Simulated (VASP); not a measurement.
Write the native input for VASP 6.6.1 that does the following.

| Item | Value |
| --- | --- |
| Task | single point |
| Functional | PBE |
| Potentials or basis | VASP PAW PBE potentials, release 64 (Be, Cd, Te) |
| Cutoff | 600 eV |
| k mesh | 4 × 4 × 3 |
| Occupations | gaussian, width 0.2 eV |
| Spin | no spin polarisation |
| Dipole correction | no |
| Further INCAR settings | ALGO = Normal; EDIFF = 1e-06; NBANDS = 37 |

The structure of BeCd4Te lies in POSCAR:

```
BeCd4Te
1.0
    5.0121179143      0.0000000000      0.0000000000
   -2.5060589572      4.3406214405      0.0000000000
    0.0000000000      0.0000000000      6.4498843130
Be Cd Te
1 4 1
Direct
    0.0000000000      0.0000000000      0.5000000000
    0.3333333333      0.6666666667      0.2786709115
    0.3333333333      0.6666666667      0.7213290885
    0.6666666667      0.3333333333      0.7213290885
    0.6666666667      0.3333333333      0.2786709115
    0.0000000000      0.0000000000      0.0000000000
```

The cell was generated, and may not be a known phase.

One way to write it, as run:

INCAR

```
PREC = Accurate ; ENCUT = 600
EDIFF = 1E-6 ; ISMEAR = 0
SIGMA = 0.2 ; LREAL = False
LASPH = True ; NELM = 120
ALGO = Normal ; ISIF = 2
LWAVE = False ; LCHARG = False
GGA = PE ; NBANDS = 37
GGA_COMPAT = False
```

KPOINTS

```
regular mesh
0
Gamma
  4 4 3
```

Potentials or basis: VASP PAW PBE potentials, release 64 (Be, Cd, Te).

Run with:

```console
$ cat potpaw_PBE.64/Be/POTCAR potpaw_PBE.64/Cd/POTCAR potpaw_PBE.64/Te/POTCAR > POTCAR
$ mpirun -np 1 vasp_std > vasp.out
```

Results of the run:

The pressure is -0.1 GPa, the largest force is 0.054 eV/Å and the band gap on the k mesh is zero (bands 28 and 29 overlap by 1.85 eV).

Caveat: the k points lie up to 0.36 Å⁻¹ apart, too coarse for converged energies and pressures of a metal; spin-orbit coupling is left out, which moves the levels of the heavy elements.

Run time: 54 s on 1 thread of Intel Xeon 8481C (shared host), peak memory 0.31 GiB.
